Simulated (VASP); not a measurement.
Write the native input for VASP 6.6.1 that does the following.

| Property | Result |
| --- | --- |
| Task | single point |
| Functional | PBE |
| Potentials or basis | VASP PAW PBE potentials, release 64 (Al, Cl, F) |
| Cutoff | 600 eV |
| k mesh | 6 × 6 × 6 |
| Occupations | gaussian, width 0.1 eV |
| Spin | collinear spin |
| Starting moments | [0.0, 0.0, 0.0, 0.0, 1.0] μB |
| Dipole correction | no |
| Further INCAR settings | ALGO = Normal; EDIFF = 1e-06; NBANDS = 26 |

The structure of Al2Cl2F lies in POSCAR:

```
Al2Cl2F
1.0
    2.3178870100      1.3382326900      5.1719113300
   -2.3178870100      1.3382326900      5.1719113300
    0.0000000000     -2.6764653800      5.1719113300
Al Cl F
2 2 1
Direct
    0.9008751900      0.9008751900      0.9008751900
    0.0991248100      0.0991248100      0.0991248100
    0.3607480400      0.3607480400      0.3607480400
    0.6392519600      0.6392519600      0.6392519600
    0.0000000000      0.0000000000      0.0000000000
```

The cell was generated, and may not be a known phase.

One way to write it, as run:

INCAR

```
SYSTEM = Al2Cl2F
PREC     = Accurate       ! precision mode
ENCUT    = 600            ! plane-wave cutoff, eV
EDIFF    = 1E-6           ! SCF threshold, eV
ISMEAR   = 0              ! smearing method
SIGMA    = 0.1            ! smearing width, eV
LREAL    = .FALSE.        ! projectors in reciprocal space
LASPH    = .TRUE.         ! aspherical terms in the spheres
NELM     = 200            ! most SCF steps
ALGO     = Normal         ! electronic algorithm
ISIF     = 2              ! what is computed and relaxed
LWAVE    = .FALSE.        ! write WAVECAR
LCHARG   = .FALSE.        ! write CHGCAR
ISPIN    = 2              ! spin polarisation
MAGMOM   = 0 0 0 0 1      ! initial moments
LORBIT   = 11             ! projections on sites
GGA      = PE             ! functional
NBANDS   = 26             ! bands
GGA_COMPAT= .FALSE.
```

KPOINTS

```
Automatic mesh
0
G
  6 6 6
  0 0 0
```

Potentials or basis: VASP PAW PBE potentials, release 64 (Al, Cl, F).

Command:

```bash
$ cat potpaw_PBE.64/Al/POTCAR potpaw_PBE.64/Cl/POTCAR potpaw_PBE.64/F/POTCAR > POTCAR
$ mpirun -np 1 vasp_std > vasp.out
```

Results of the run:

| Item | Value |
| --- | --- |
| Pressure | 15.8 GPa |
| Largest force | 7.424 eV/Å |
| Net moment | 0.00 μB per cell |
| Valence electrons inside the program's atomic spheres | Al 0.75; Cl 5.13; F 6.37 |

Caveat: the stress differs along the axes, from 6 to 36 GPa; forces of over 1 eV/Å act on the atoms, so gaps and moduli don't describe the material at rest.

It took 6.7 min on 1 thread of Oxide Virtual Turin-like Processor, on a shared host, peak memory 0.43 GiB.
